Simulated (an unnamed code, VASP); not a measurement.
## HfB2 in VASP and in the unnamed code

```
Hf B
1.0
     1.42234    0.82119    4.29583
    -1.42234    0.82119    4.29583
     0.00000   -1.64238    4.29583
Hf B
1 2
Direct
  0.00000 0.00000 0.00000
  0.75000 0.75000 0.75000
  0.25000 0.25000 0.25000
```

Alike in both runs: task single point; functional PBE; k mesh 9 × 9 × 9; occupations gaussian, width 0.1 eV; no spin polarisation.

|  | VASP | unnamed code |
| --- | --- | --- |
| version | VASP 6.6.1 | unnamed code |
| potentials or method | VASP PAW PBE potentials, release 64 (Hf_pv, B), cutoff 500 eV | scalar-relativistic, plane waves, PAW |
| valence electrons in the cell | 16 | 32 |

```csv
,VASP,unnamed code,unnamed code less VASP
gap on the k mesh at the Fermi level (eV),none,none,-
rms of the force components (eV/Å),3.824,3.602,-0.2217
```

Atom by atom the forces differ by 0.222 eV/Å (rms over components). A gap of «none» marks a metal or a gap that the smearing closes. With one functional, cell and mesh, what is left measures potentials, basis and numerics. VASP's potentials hold 16 valence electrons a cell and the unnamed code's 32, so a difference there can come from the potentials and not from the codes.

Neither program's run includes spin-orbit coupling.

Run times:

|  | VASP | unnamed code |
| --- | --- | --- |
| wall time | not given | 8.3 s |
| run on | 1 core | 1 thread |
| processor | AMD EPYC 7R13 (Zen 3) | not recorded |
| launch command | `mpirun -np 1 vasp_std > vasp.out` | `dft run input.yaml --threads 1 --pin off --max-ram 2560MiB --backend cpu --events-out ev --progress --plain --runs-dir out` |

Each time is that of a single run on a shared host, so it is rough. A run may also have computed things that aren't shown. The unnamed code was a development build.
